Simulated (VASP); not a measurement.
Runs of VASP 6.6.1 on FeS2. The structure is that of space group Pnnm (No. 58), or close to it. The cells are those of the table. 

```tsv
cell	k mesh	gap on the mesh (eV)	pressure (GPa)	largest force (eV/Å)
a = 4.431, b = 5.401, c = 3.379 Å, 6 atoms	6 × 4 × 6	1.41	0.0	0.07
a = 4.340, b = 5.290, c = 3.310 Å, 6 atoms	6 × 4 × 6	1.54	11.2	0.09
a = 4.518, b = 5.506, c = 3.446 Å, 6 atoms	6 × 4 × 6	1.29	(b)	0.09
a = 4.431, b = 5.401, c = 3.379 Å, 6 atoms	6 × 6 × 8	1.41	0.0	0.07
a = 4.386, b = 5.346, c = 3.345 Å, 6 atoms	6 × 4 × 6	1.48	(c)	0.07
a = 4.475, b = 5.454, c = 3.413 Å, 6 atoms	6 × 4 × 6	1.35	(a)	0.08
```

Alike in all rows: task single point; level r2SCAN; potentials or basis VASP PAW PBE potentials, release 64 (Fe, S); no spin polarisation; cutoff (eV) 660; smearing gaussian 0.01 eV.

**Question.** Estimate the missing entries.

**Answer.** (a) -4.4; (b) -8.0; (c) 5.1.

Caveats: the PAW data sets were made with another functional, which shifts forces and pressure a little; the cell stands under pressure (at least some runs); the cell stands under tension (at least some runs).

A k mesh can miss the band edges.

Run times: 6 timed runs behind this (r2SCAN single point; inputs of 6 atoms) needed 10 to 28 min of wall time each (median 15 min), on one MPI rank of virtual AMD Turin. Launch command: `mpirun -np 1 vasp_std > vasp.out`. The hosts were shared with other jobs, which can slow a run.
